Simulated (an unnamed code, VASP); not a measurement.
## Te in VASP and in the unnamed code

```
CELL_PARAMETERS angstrom
2.23369 1.28962 1.79141
-2.23369 1.28962 1.79141
0.00000 -2.57924 1.79141
ATOMIC_POSITIONS crystal
Te 0.50000 0.50000 0.50000
```

Alike in both runs: task single point; functional PBE; k mesh 15 × 15 × 15; occupations tetrahedron; no spin polarisation.

|  | VASP | unnamed code |
| --- | --- | --- |
| version | VASP 6.6.1 | unnamed code |
| potentials or method | VASP PAW PBE potentials, release 64 (Te) | scalar-relativistic, plane waves, PAW |
| plane-wave cutoff (eV) | 500 | 420 |
| valence electrons in the cell | 6 | 16 |

|  | VASP | unnamed code | unnamed code less VASP |
| --- | --- | --- | --- |
| gap on the k mesh at the Fermi level (eV) | none | none | - |
| pressure (GPa) | 3.1 | 3.1 | +0.03 |

A gap of «none» marks a metal or a gap that the smearing closes. VASP's potentials hold 6 valence electrons a cell and the unnamed code's 16, so a difference there can come from the potentials and not from the codes. The unnamed code's warnings: band table not solved further, tetrahedron derivatives may miss energy slope.

Neither program's run includes spin-orbit coupling.

How long it took:

|  | VASP | unnamed code |
| --- | --- | --- |
| wall time | not given | 5.7 s |
| run on | 1 core | 1 thread |
| processor | Intel Xeon 8259CL | Arm Neoverse V2 |
| launch command | `mpirun -np 1 vasp_std > vasp.out` | `dft run input.yaml --threads 1 --pin off --max-ram 2048MiB --backend cpu --events-out ev --progress --plain --runs-dir out` |

Each time is that of a single run on a shared host, so it is rough. A time includes anything else that the run computed. The unnamed code was a development build. These times show the scale of the cost.
